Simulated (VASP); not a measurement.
# GaSnH3 (Pm-3m) in VASP: notebook, part 2 of 2

VASP 6.6.1. Earlier steps stand in the parts before.

**4. Single point, PBE**

INCAR

```
  PREC = Accurate
  ENCUT = 500
  EDIFF = 1E-6
  ISMEAR = 0
  SIGMA = 0.2
  LREAL = False
  LASPH = True
  NELM = 120
  ALGO = Normal
  ISIF = 2
  LWAVE = False
  LCHARG = False
  GGA = PE
  NBANDS = 41
  GGA_COMPAT = False
```

KPOINTS

```
Automatic mesh
0
Gamma
  6 6 4
```

POSCAR

```
GaSnH3
1.0
    4.1497702604      0.0000000000      0.0000000000
    0.0000000000      4.1497702604      0.0000000000
    0.0000000000      0.0000000000      8.2995405207
Ga Sn H
2 2 6
Direct
    0.0000000000      0.0000000000      0.0000000000
    0.0000000000      0.0000000000      0.5000000000
    0.5000000000      0.5000000000      0.2500000000
    0.5000000000      0.5000000000      0.7500000000
    0.0000000000      0.5000000000      0.2500000000
    0.0000000000      0.5000000000      0.7500000000
    0.5000000000      0.0000000000      0.2500000000
    0.5000000000      0.0000000000      0.7500000000
    0.5000000000      0.5000000000      0.5000000000
    0.5000000000      0.5000000000      0.0000000000
```

Potentials or basis: VASP PAW PBE potentials, release 64 (Ga_d, Sn_d, H).

The run is started by

```sh
$ cat potpaw_PBE.64/Ga_d/POTCAR potpaw_PBE.64/Sn_d/POTCAR potpaw_PBE.64/H/POTCAR > POTCAR
$ mpirun -np 1 vasp_std > vasp.out
```

OUTCAR:

```text
PREC = Accurate
   ENCUT = 500
   EDIFF = 1E-6
   ISMEAR = 0
   LREAL = False
   LASPH = True
   NELM = 120
   ISIF = 2
   GGA = PE

 ion  position               nearest neighbor table
   1  0.000  0.000  0.000-
   2  0.000  0.000  0.500-
   3  0.500  0.500  0.250-   9 2.07  10 2.07   5 2.07   7 2.07   7 2.07   5 2.07
   4  0.500  0.500  0.750-   9 2.07  10 2.07   6 2.07   8 2.07   8 2.07   6 2.07
   5  0.000  0.500  0.250-   3 2.07   3 2.07
   6  0.000  0.500  0.750-   4 2.07   4 2.07
   7  0.500  0.000  0.250-   3 2.07   3 2.07
   8  0.500  0.000  0.750-   4 2.07   4 2.07
   9  0.500  0.500  0.500-   3 2.07   4 2.07
  10  0.500  0.500  0.000-   3 2.07   4 2.07

  LATTYP: Found a simple tetragonal cell.
 ALAT       =     4.1497702604
 C/A-ratio  =     2.0000000000

  Lattice vectors:

 A1 = (   4.1497702604,   0.0000000000,   0.0000000000)
 A2 = (   0.0000000000,   4.1497702604,   0.0000000000)
[... 206 lines left out ...]
 fundamental gap:      0.0321468475
 Fermi energy:         4.4615320337

 k-point     1 :       0.0000    0.0000    0.0000
  band No.  band energies     occupation
      1     -17.3225      2.00000
      2     -17.3217      2.00000
      3     -17.3215      2.00000
      4     -17.2780      2.00000
      5     -17.2480      2.00000
      6     -17.2480      2.00000
[... 1045 lines left out ...]
     40       9.8164      0.00000
     41      10.9642      0.00000

 [... further k-points ...]

------------------------ aborting loop because EDIFF is reached ----------------------------------------

  FORCE on cell =-STRESS in cart. coord.  units (eV):
  Direction    XX          YY          ZZ          XY          YZ          ZX
  --------------------------------------------------------------------------------------
  -------------------------------------------------------------------------------------
  Total       -0.1978787     -0.1978787     -0.6007971      0.0000000      0.0000000      0.0000000
  in kB       -2.2182349     -2.2182349     -6.7349788      0.0000000      0.0000000      0.0000000
  external PRESSURE =      -3.7238162 kB  Pullay stress =       0.0000000 kB

 VOLUME and BASIS-vectors are now :
 -----------------------------------------------------------------------------
  energy-cutoff  :      500.00
  volume of cell :      142.92
      direct lattice vectors                 reciprocal lattice vectors
     4.149770260  0.000000000  0.000000000     0.240977196  0.000000000  0.000000000
     0.000000000  4.149770260  0.000000000     0.000000000  0.240977196  0.000000000
     0.000000000  0.000000000  8.299540521     0.000000000  0.000000000  0.120488598

 POSITION                                       TOTAL-FORCE (eV/Angst)
 -----------------------------------------------------------------------------------
      0.00000      0.00000      0.00000        -0.000000      0.000000     -0.000000
      0.00000      0.00000      4.14977        -0.000000      0.000000     -0.000000
      2.07489      2.07489      2.07489         0.000000      0.000000     -0.000000
      2.07489      2.07489      6.22466         0.000000      0.000000      0.000000
      0.00000      2.07489      2.07489         0.000000     -0.000000     -0.000000
      0.00000      2.07489      6.22466         0.000000     -0.000000     -0.000000
      2.07489      0.00000      2.07489         0.000000     -0.000000     -0.000000
      2.07489      0.00000      6.22466         0.000000     -0.000000     -0.000000
      2.07489      2.07489      4.14977         0.000000     -0.000000     -0.000000
      2.07489      2.07489      0.00000         0.000000     -0.000000     -0.000000
 -----------------------------------------------------------------------------------
    total drift:                                0.000000      0.000000      0.000000

  FREE ENERGIE OF THE ION-ELECTRON SYSTEM (eV)
  ---------------------------------------------------
  free  energy   TOTEN  =       -28.6797891679 eV

  energy  without entropy=      -28.6095674938  energy(sigma->0) =      -28.64467833
```

stdout:

```text
POSCAR found type information on POSCAR GaSnH
 POSCAR found :  3 types and      10 ions
 scaLAPACK will be used
 LDA part: xc-table for (Slater+PW92), standard interpolation
 POSCAR, INCAR and KPOINTS ok, starting setup
 FFT: planning ... GRIDC
 FFT: planning ... GRID_SOFT
 FFT: planning ... GRID
 WAVECAR not read
 entering main loop
```

Run time: 2.4 min. Hardware: 1 thread of Intel Xeon (Emerald Rapids), shared host; peak memory 0.31 GiB.

What came out:

* Free energy: -28.6798 eV
* Pressure: -0.4 GPa
* Band gap on the k mesh: zero (bands 30 and 31 overlap by 1.57 eV)

Caveat: spin-orbit coupling is left out, which moves the levels of the heavy elements.

**5. The runs side by side**

| cell | k mesh | smearing | gap on the mesh (eV) | pressure (GPa) |
| --- | --- | --- | --- | --- |
| a = 4.150 Å, 5 atoms, atomic positions A | 10 × 10 × 10, shifted | gaussian 0.1 eV | none | 0.4 |
| a = 4.150 Å, 5 atoms, atomic positions A | 10 × 10 × 10 | gaussian 0.1 eV | none | -0.1 |
| a = 4.150, b = 4.150, c = 8.300 Å, 10 atoms, atomic positions B | 6 × 6 × 4 | gaussian 0.2 eV | none | -0.4 |

Alike in all rows: task single point; level PBE; potentials or basis VASP PAW PBE potentials, release 64 (Ga_d, Sn_d, H); no spin polarisation; cutoff (eV) 500.

Caveats: spin-orbit coupling is left out, which moves the levels of the heavy elements.

Total energies depend on the potentials used, so only differences within one code and one set of settings carry meaning.

The gap in the log of VASP goes by the Fermi energy; the results here count the filled bands.